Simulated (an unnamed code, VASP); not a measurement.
**NaI in VASP and in the unnamed code**

```
Na I
1.0
     4.46269    0.00000    0.00000
     0.00000    4.12235    0.00000
     0.00000    0.00000    7.52926
Na I
2 2
Direct
  0.25000 0.50000 0.27503
  0.75000 0.50000 0.72497
  0.25000 0.00000 0.74243
  0.75000 0.00000 0.25757
```

Alike in both runs: task single point; functional PBE; k mesh 6 × 8 × 4; occupations gaussian, width 0.05 eV; no spin polarisation.

|  | VASP | unnamed code |
| --- | --- | --- |
| version | VASP 6.6.1 | unnamed code |
| potentials or method | VASP PAW PBE potentials, release 64 (Na_pv, I) | scalar-relativistic, plane waves, PAW |
| plane-wave cutoff (eV) | 500 | 420 |
| valence electrons in the cell | 28 | 52 |

|  | VASP | unnamed code | unnamed code less VASP |
| --- | --- | --- | --- |
| gap on the k mesh at the Fermi level (eV) | 2.89 | 2.89 | +0.002 |
| pressure (GPa) | 2.0 | 2.0 | -0.01 |
| traceless stress, the component that is largest in VASP (GPa) | -1.24 | -1.22 | +0.020 |
| rms of the force components (eV/Å) | 0.024 | 0.024 | -0.0001 |

Atom by atom the forces differ by 0.000 eV/Å (rms over components). VASP's potentials hold 28 valence electrons a cell and the unnamed code's 52, so a difference there can come from the potentials and not from the codes.

Spin-orbit coupling is off throughout.

Time and hardware:

- unnamed code: 43 s of wall time on 1 thread of an Arm Neoverse V1, started by `dft run input.yaml --threads 1 --pin off --max-ram 2560MiB --backend cpu --events-out ev --progress --plain --runs-dir out`.

Each time is that of a single run on a host shared with other jobs, which can slow it. A time includes anything else that the run computed. The unnamed code was a development build.
